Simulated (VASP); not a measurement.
# TiSi6Mo: relaxation of cell and atoms with PBE

Crystal: TiSi6Mo.

```
CELL_PARAMETERS angstrom
0.00000 3.89000 3.89000
3.89000 0.00000 3.89000
3.89000 3.89000 0.00000
ATOMIC_POSITIONS crystal
Ti 0.00000 0.00000 0.00000
Si 0.00000 0.50000 0.50000
Si 0.50000 0.00000 0.50000
Si 0.00000 0.00000 0.50000
Si 0.50000 0.00000 0.00000
Si 0.00000 0.50000 0.00000
Si 0.50000 0.50000 0.00000
Mo 0.50000 0.50000 0.50000
```

- Program: VASP 6.6.1
- Task: relaxation of cell and atoms
- Functional: PBE
- Potentials or basis: VASP PAW PBE potentials, release 64 (Ti_sv, Si, Mo_sv)
- Cutoff: 500 eV
- k mesh: 4 × 4 × 4
- Occupations: gaussian, width 0.2 eV
- Spin: no spin polarisation
- Dipole correction: no
- Further INCAR settings: ALGO = Normal; EDIFF = 1e-07; IBRION = 2; EDIFFG = -0.08; NSW = 36; ISIF = 3

```json
{
 "Relaxed volume": "14.13 Å³/atom",
 "Relaxed cell": "a = 5.427 Å, b = 5.427 Å, c = 5.427 Å, α = 60.00°, β = 60.00°, γ = 60.00°",
 "Space group after relaxing (to 0.1 Å)": "Fm-3m (No. 225)",
 "Energy gained by relaxing": "9.7 meV/atom",
 "Ionic steps": "3",
 "Pressure after relaxing": "0.0 GPa",
 "Band gap on the k mesh": "zero (bands 25 and 26 overlap by 0.86 eV)"
}
```

Step by step:
| step | energy change (eV) | largest force (eV/Å) | pressure (GPa) | volume (Å³) |
| --- | --- | --- | --- | --- |
| 1 | 0.0000 | 0.0000 | -5.07 | 117.73 |
| 2 | -0.0414 | 0.0000 | 3.91 | 109.97 |
| 3 | -0.0777 | 0.0000 | -0.01 | 113.01 |

Final structure:
```
CELL_PARAMETERS angstrom
0.00000 3.83734 3.83734
3.83734 0.00000 3.83734
3.83734 3.83734 0.00000
ATOMIC_POSITIONS crystal
Ti 0.00000 0.00000 0.00000
Si 0.00000 0.50000 0.50000
Si 0.50000 0.00000 0.50000
Si 0.00000 0.00000 0.50000
Si 0.50000 0.00000 0.00000
Si 0.00000 0.50000 0.00000
Si 0.50000 0.50000 0.00000
Mo 0.50000 0.50000 0.50000
```

Levels at points of the mesh, in eV from the Fermi level:
| k point | band 21 | band 22 | band 23 | band 24 | band 25 | band 26 | band 27 | band 28 | band 29 | band 30 |
| --- | --- | --- | --- | --- | --- | --- | --- | --- | --- | --- |
| (0.00, 0.00, 0.00) | -4.55 | -1.07 | -1.07 | -1.07 | -0.32 | -0.10 | 0.37 | 0.37 | 1.93 | 1.93 |
| (0.50, 0.00, 0.00) | -1.73 | -1.31 | -0.72 | -0.72 | -0.03 | -0.03 | 0.02 | 0.54 | 1.28 | 1.28 |
| (0.50, 0.50, 0.00) | -1.41 | -1.26 | -1.25 | -1.25 | -0.53 | -0.49 | -0.45 | 0.27 | 0.38 | 1.05 |

Wall time 100 s on 1 thread of Intel Xeon 8481C, on a shared host, peak memory 0.26 GiB.
